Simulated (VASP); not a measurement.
A run of VASP 6.6.1 is set up as follows.

INCAR

```
PREC = Accurate
ENCUT = 520
EDIFF = 1E-7
ISMEAR = -1
SIGMA = 0.03
LREAL = False
LASPH = True
NELM = 60
ALGO = Normal
ISIF = 2
LWAVE = False
LCHARG = False
GGA = PE
NBANDS = 8
```

KPOINTS

```
regular mesh
0
Gamma
  13 13 13
```

Contents of POSCAR:

```
As
1.0
    2.7293015630      0.0000000000      0.0000000000
    0.0000000000      2.7293015630      0.0000000000
    0.0000000000      0.0000000000      2.7293015630
As
1
Direct
    0.0000000000      0.0000000000      0.0000000000
```

Potentials or basis: VASP PAW PBE potentials, release 64 (As).

The run is started by

```sh
$ cat potpaw_PBE.64/As/POTCAR > POTCAR
$ mpirun -np 1 vasp_std > vasp.out
```

(1) What does it give for the pressure?

Answers

(1) 0.2 GPa.

The PBE single point behind this needed 6 s of wall time on one MPI rank of Intel Xeon Platinum 8488C (Sapphire Rapids). The host was shared with other jobs, which can slow a run.
